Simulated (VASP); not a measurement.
A run of VASP 6.6.1 is set up as follows.

File INCAR:

```
SYSTEM = HfB2
ALGO     = Normal         ! electronic algorithm
EDIFF    = 1E-6           ! SCF threshold, eV
ENCUT    = 500            ! plane-wave cutoff, eV
GGA      = PS             ! functional
GGA_COMPAT= .FALSE.      
ISIF     = 2              ! what is computed and relaxed
ISMEAR   = -1             ! smearing method
LASPH    = .TRUE.         ! aspherical terms in the spheres
LCHARG   = .FALSE.        ! write CHGCAR
LREAL    = .FALSE.        ! projectors in reciprocal space
LWAVE    = .FALSE.        ! write WAVECAR
NBANDS   = 15             ! bands
NELM     = 120            ! most SCF steps
PREC     = Accurate       ! precision mode
SIGMA    = 0.15           ! smearing width, eV
```

File KPOINTS:

```
k-points
0
G
  11 11 9
  0 0 0
```

POSCAR

```
HfB2
1.0
    3.1400000000      0.0000000000      0.0000000000
   -1.5700000000      2.7193200000      0.0000000000
    0.0000000000      0.0000000000      3.4800000000
Hf B
1 2
Direct
    0.0000000000      0.0000000000      0.0000000000
    0.3333333333      0.6666666667      0.5000000000
    0.6666666667      0.3333333333      0.5000000000
```

Potentials or basis: VASP PAW PBE potentials, release 64 (Hf_pv, B).

Run with:

```bash
$ cat potpaw_PBE.64/Hf_pv/POTCAR potpaw_PBE.64/B/POTCAR > POTCAR
$ mpirun -np 1 vasp_std > vasp.out
```

Task: What does it give for the band gap on the k mesh?

Result: Zero (bands 8 and 9 overlap by 1.29 eV).

Task: What does it give for the pressure?

Result: -4.4 GPa.

Stress tensor (GPa, compression positive):
```
-4.05  0.00  0.00
 0.00 -4.05  0.00
 0.00  0.00 -5.20
```

Caveat: the cell stands under tension; the PAW data sets were made with another functional, which shifts forces and pressure a little; spin-orbit coupling is left out, which moves the levels of the heavy elements.

Timing: the PBEsol single point behind this (3 atoms in its input) took 25 s of wall time on one MPI rank of Intel Xeon 8481C. The host was shared with other jobs.
